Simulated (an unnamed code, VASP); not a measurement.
## One calculation of TePb4Se3, two programs

```xyz
8
Lattice="4.4143 0.0000 0.0000 0.0000 4.4143 0.0000 0.0000 0.0000 12.4857" Properties=species:S:1:pos:R:3 pbc="T T T"
Te    0.0000    0.0000    0.0000
Pb    0.0000    0.0000    9.3642
Pb    2.2072    2.2072    0.0000
Pb    0.0000    0.0000    3.1214
Pb    2.2072    2.2072    6.2428
Se    2.2072    2.2072    3.1214
Se    0.0000    0.0000    6.2428
Se    2.2072    2.2072    9.3642
```

Alike in both runs: task single point; functional PBE; k mesh 4 × 4 × 2; occupations gaussian, width 0.1 eV; no spin polarisation.

```csv
,VASP,unnamed code
version,VASP 6.6.1,unnamed code
potentials or method,"VASP PAW PBE potentials, release 64 (Te, Pb_d, Se)","scalar-relativistic, plane waves, PAW"
plane-wave cutoff (eV),520,420
valence electrons in the cell,80,120
```

|  | VASP | unnamed code | unnamed code less VASP |
| --- | --- | --- | --- |
| gap on the k mesh at the Fermi level (eV) | 0.23 | 0.23 | -0.004 |
| least direct gap on the mesh (eV) | 0.23 | 0.23 | -0.004 |
| pressure (GPa) | 1.7 | 1.7 | +0.02 |
| rms of the force components (eV/Å) | 0.129 | 0.130 | 0.0000 |

Atom by atom the forces differ by 0.000 eV/Å (rms over components). The functional is the same, so the differences come from potentials, cutoffs and numerics. VASP's potentials hold 80 valence electrons a cell and the unnamed code's 120, so a difference there can come from the potentials and not from the codes.

Neither program's run includes spin-orbit coupling.

Run times:

|  | VASP | unnamed code |
| --- | --- | --- |
| wall time | not given | 33 s |
| run on | 1 core | 1 thread |
| processor | Intel Xeon 8259CL | Intel Xeon at 2.5 GHz (Skylake/Cascade Lake) |
| launch command | `mpirun -np 1 vasp_std > vasp.out` | `dft run input.yaml --threads 1 --pin off --max-ram 2560MiB --backend cpu --events-out ev --progress --plain --runs-dir out` |

Each time is that of a single run on a host shared with other jobs, which can slow it. A run may also have computed things that aren't shown. The unnamed code was a development build. These times show the scale of the cost.
